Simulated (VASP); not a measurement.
A run of VASP 6.6.1 is set up as follows.

The input INCAR:

```
PREC = Accurate
ENCUT = 500
EDIFF = 1E-6
ISMEAR = -1
SIGMA = 0.08
LREAL = F
LASPH = T
NELM = 120
ALGO = Normal
ISIF = 2
LWAVE = F
LCHARG = T
GGA = PE
LELF = T
LVHAR = T
NBANDS = 14
GGA_COMPAT = F
```

File KPOINTS:

```
Automatic mesh
0
Gamma
  16 16 16
```

POSCAR

```
Bi
1.0
    0.0000000000      2.1091311128      2.1091311128
    2.1091311128      0.0000000000      2.1091311128
    2.1091311128      2.1091311128      0.0000000000
Bi
1
Direct
    0.0000000000      0.0000000000      0.0000000000
```

Potentials or basis: VASP PAW PBE potentials, release 64 (Bi_d).

Command:

```bash
$ cat potpaw_PBE.64/Bi_d/POTCAR > POTCAR
$ mpirun -np 1 vasp_std > vasp.out
```

Problem. Estimate the band gap on the k mesh.

Solution. Zero (an odd number of electrons rules out a gap without spin polarisation).

Problem. Predict the pressure.

Solution. 92.4 GPa.

Caveat: the cell stands under pressure; spin-orbit coupling is left out, which moves the levels of the heavy elements.

Run time: the PBE single point behind this needed 20 s of wall time on one MPI rank of Intel Xeon (Emerald Rapids). The host was shared with other jobs.
